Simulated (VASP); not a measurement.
Here is a VASP 6.6.1 calculation.

INCAR

```
SYSTEM = Zn2CdTe3
PREC = Accurate
ENCUT = 400
EDIFF = 1E-6
ISMEAR = -1
SIGMA = 0.05
LREAL = .False.
LASPH = .True.
NELM = 120
ALGO = Normal
ISIF = 2
LWAVE = .False.
LCHARG = .True.
GGA = PS
LELF = .True.
LVHAR = .True.
NBANDS = 96
GGA_COMPAT = .False.
```

File KPOINTS:

```
Automatic mesh
0
Gamma
  6 6 1
  0 0 0
```

Contents of POSCAR:

```
Zn2CdTe3
1.0
    3.2446380000     -3.2446380000      0.0000000000
    0.0000000000      3.2446380000     -3.2446380000
   18.1443358263     18.1443358263     18.1443358263
Cd Zn Te
3 6 9
Direct
    0.0000000000      0.0000000000      0.0048120000
    0.3333330000      0.6666670000      0.1239980000
    0.6666670000      0.3333330000      0.2433230000
    0.0000000000      0.0000000000      0.3557990000
    0.0000000000      0.0000000000      0.6771750000
    0.3333330000      0.6666670000      0.4629490000
    0.3333330000      0.6666670000      0.7842930000
    0.6666670000      0.3333330000      0.5700670000
    0.6666670000      0.3333330000      0.8912430000
    0.0000000000      0.0000000000      0.0938950000
    0.0000000000      0.0000000000      0.4395870000
    0.0000000000      0.0000000000      0.7609220000
    0.3333330000      0.6666670000      0.2130780000
    0.3333330000      0.6666670000      0.5467070000
    0.3333330000      0.6666670000      0.8680400000
    0.6666670000      0.3333330000      0.3326200000
    0.6666670000      0.3333330000      0.6538240000
    0.6666670000      0.3333330000      0.9748110000
```

Potentials or basis: VASP PAW PBE potentials, release 64 (Cd, Zn, Te).

The run is started by

```bash
$ cat potpaw_PBE.64/Cd/POTCAR potpaw_PBE.64/Zn/POTCAR potpaw_PBE.64/Te/POTCAR > POTCAR
$ mpirun -np 1 vasp_std > vasp.out
```

Q: Predict the largest force.

A: 0.011 eV/Å.

Q: What does it give for the pressure?

A: -2.5 GPa.

Q: What does it give for the band gap on the k mesh?

A: 0.63 eV.

Stress tensor (GPa, compression positive):
```
-2.47  1.19  1.19
 1.19 -2.47  1.19
 1.19  1.19 -2.47
```

Caveat: semilocal functionals underestimate gaps, and a narrow one can read as zero; the PAW data sets were made with another functional, which shifts forces and pressure a little; spin-orbit coupling is left out, which moves the levels of the heavy elements.

Run time: the PBEsol single point behind this (18 atoms in its input) took 6.7 min of wall time on one MPI rank of virtual AMD Turin. The host was shared, so the time is rough.
